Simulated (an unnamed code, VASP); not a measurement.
Ga in VASP and in the unnamed code

```xyz
1
Lattice="-1.6880 1.6880 1.6880 1.6880 -1.6880 1.6880 1.6880 1.6880 -1.6880" Properties=species:S:1:pos:R:3 pbc="T T T"
Ga    0.0000    0.0000    0.0000
```

Alike in both runs: functional PBE; k mesh 17 × 17 × 17; occupations fermi-dirac, width 0.05 eV; no spin polarisation.

The unnamed code relaxed the structure, and its values are those at the end. VASP's run is a single point on that final structure, the one shown.

```csv
,VASP,unnamed code
version,VASP 6.6.1,unnamed code
potentials or method,"VASP PAW PBE potentials, release 64 (Ga_d), cutoff 520 eV","all-electron LAPW, scalar-relativistic"
```

|  | VASP | unnamed code | unnamed code less VASP |
| --- | --- | --- | --- |
| pressure (GPa) | 0.0 | 0.0 | -0.04 |

The unnamed code ran all-electron here, and VASP with PAW potentials.

Cost of the runs:

- unnamed code: 24 s of wall time on 1 thread of an Arm Neoverse V1, started by `dft run input.yaml --threads 1 --pin off --max-ram 3072MiB --backend cpu --events-out ev --progress --plain --runs-dir out`.

Each run was timed once on a shared host, so it is rough. The unnamed code's time covers its whole relaxation, of 3 steps. The unnamed code was a development build. These times show the scale of the cost.
